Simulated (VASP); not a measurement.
A run of VASP 6.6.1 is set up as follows.

INCAR

```
ALGO = Normal
EDIFF = 1E-6
ENCUT = 500
GGA = PS
GGA_COMPAT = F
ISIF = 2
ISMEAR = 1
IVDW = 12
LASPH = T
LCHARG = F
LMAXMIX = 4
LORBIT = 11
LORBMOM = T
LREAL = F
LSORBIT = T
LWAVE = F
MAGMOM = 0 0 0 0 0 0
NBANDS = 36
NELM = 200
PREC = Accurate
SIGMA = 0.15
```

KPOINTS

```
k-points
0
Gamma
  8 8 8
```

POSCAR

```
TaTc
1.0
    3.1720000000      0.0000000000      0.0000000000
    0.0000000000      3.1720000000      0.0000000000
    0.0000000000      0.0000000000      3.1720000000
Ta Tc
1 1
Direct
    0.0000000000      0.0000000000      0.0000000000
    0.5000000000      0.5000000000      0.5000000000
```

Potentials or basis: VASP PAW PBE potentials, release 64 (Ta_pv, Tc_pv).

Run with:

```console
$ cat potpaw_PBE.64/Ta_pv/POTCAR potpaw_PBE.64/Tc_pv/POTCAR > POTCAR
$ mpirun -np 1 vasp_ncl > vasp.out
```

Question: Predict the net moment.

Answer: 0.00 μB per cell.

Question: Estimate the dispersion energy per atom.

Answer: -0.681 eV.

Moments on the atoms (μB; x, y, z):
```
Ta  0.00 0.00 0.00
Tc  0.00 0.00 0.00
```

Caveat: the cell stands under tension.

Timing: the PBEsol+D3(BJ) single point with spin-orbit coupling behind this (2 atoms in its input) took 63 s on one MPI rank of Intel Xeon (Emerald Rapids). The host was shared with other jobs, which can slow a run.
